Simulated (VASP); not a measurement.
Pd3Cl, 4 atoms in the cell. The cell holds a slab with vacuum, 4 atoms: a = 2.788 Å, b = 2.788 Å, c = 19.387 Å, α = 90.00°, β = 90.00°, γ = 90.00°. 

| Item | Value |
| --- | --- |
| Program | VASP 6.6.1 |
| Task | relaxation of the atoms |
| Functional | PBE |
| Potentials or basis | VASP PAW PBE potentials, release 64 (Pd, Cl) |
| Cutoff | 520 eV |
| k mesh | 10 × 10 × 1 |
| Occupations | gaussian, width 0.1 eV |
| Spin | no spin polarisation |
| Dipole correction | yes |
| Atoms held fixed (from 0) | [0, 1, 2] |
| Further INCAR settings | ALGO = Normal; EDIFF = 1e-07; IBRION = 2; EDIFFG = -0.025; NSW = 36 |
| Atoms held along some axes (from 0) | atom 3 along a and b |

Potentials or basis: VASP PAW PBE potentials, release 64 (Pd, Cl).

Launch:

```sh
$ cat potpaw_PBE.64/Pd/POTCAR potpaw_PBE.64/Cl/POTCAR > POTCAR
$ mpirun -np 1 vasp_std > vasp.out
```

Hardware: 1 thread of Intel Xeon 8259CL (shared host).

Problem. How long does it take, and how much memory?

Solution. Run time: 12 min on 1 thread of Intel Xeon 8259CL, with other jobs on the host, peak memory 0.35 GiB. Counts: scf iterations 92, k points 36, ion steps 5.
